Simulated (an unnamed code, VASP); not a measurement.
## Two plane-wave programs on HfO2

```
Hf O
1.0
     0.00000    2.55750    2.55750
     2.55750    0.00000    2.55750
     2.55750    2.55750    0.00000
Hf O
1 2
Direct
  0.00000 0.00000 0.00000
  0.25000 0.25000 0.25000
  0.75000 0.75000 0.75000
```

Alike in both runs: task relaxation of cell and atoms; functional PBEsol; k mesh 7 × 7 × 7; no spin polarisation.

|  | VASP | unnamed code |
| --- | --- | --- |
| version | VASP 6.6.1 | unnamed code |
| potentials or method | VASP PAW PBE potentials, release 64 (Hf_pv, O), cutoff 600 eV | plane waves, PAW |
| occupations | gaussian, width 0.01 eV | fixed |
| valence electrons in the cell | 22 | 38 |

The unnamed code gave:

| Property | Result |
| --- | --- |
| relaxed volume (Å³/atom) | 10.69 |
| relaxed length of the cell vector where the two differ most in proportion (Å) | 3.567 |

**Question.** Which values does VASP return?

**Answer.** Relaxed volume (Å³/atom): 10.53; relaxed length of the cell vector where the two differ most in proportion (Å): 3.549.

VASP's potentials were made for PBE, not for PBEsol. VASP's potentials hold 22 valence electrons a cell and the unnamed code's 38, so a difference there can come from the potentials and not from the codes.

Neither program's run includes spin-orbit coupling.
